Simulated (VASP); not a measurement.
Crystal: Mo.

```
CELL_PARAMETERS angstrom
-1.57342 1.57342 1.57342
1.57342 -1.57342 1.57342
1.57342 1.57342 -1.57342
ATOMIC_POSITIONS crystal
Mo 0.00000 0.00000 0.00000
```

```yaml
Program: VASP 6.6.1
Task: relaxation of volume and atoms at fixed shape
Functional: LDA
Potentials_or_basis: VASP PAW LDA potentials, release 64 (Mo_sv)
Cutoff: 500 eV
k_mesh: 10 × 10 × 10
Occupations: methfessel-paxton, width 0.05 eV
Spin: no spin polarisation
```

At the start: pressure -8.8 GPa; volume 15.58 Å³/atom.

**Question.** How do energy, volume and symmetry change on relaxing?

**Answer.** Over 3 steps the energy falls by 13.7 meV/atom and the volume is 15.10 Å³/atom (-3.1 %); space group Im-3m (No. 229, to 0.1 Å) before and after.

The path:
| step | energy change (eV) | largest force (eV/Å) | pressure (GPa) | volume (Å³) |
| --- | --- | --- | --- | --- |
| 1 | 0.0000 | 0.0000 | -8.77 | 15.58 |
| 2 | 0.1142 | 0.0000 | 33.06 | 13.73 |
| 3 | -0.0137 | 0.0000 | -0.16 | 15.10 |

Final structure:
```yaml
crystal:
  lattice:
    - [-1.55712, 1.55712, 1.55712]
    - [1.55712, -1.55712, 1.55712]
    - [1.55712, 1.55712, -1.55712]
  atoms:
    - { symbol: Mo, position: [0.00000, 0.00000, 0.00000] }
```

The LDA cell relaxation behind this needed 13 s on one MPI rank of Intel Xeon 8481C. Command: `mpirun -np 1 vasp_std > vasp.out`. The host was shared with other jobs.
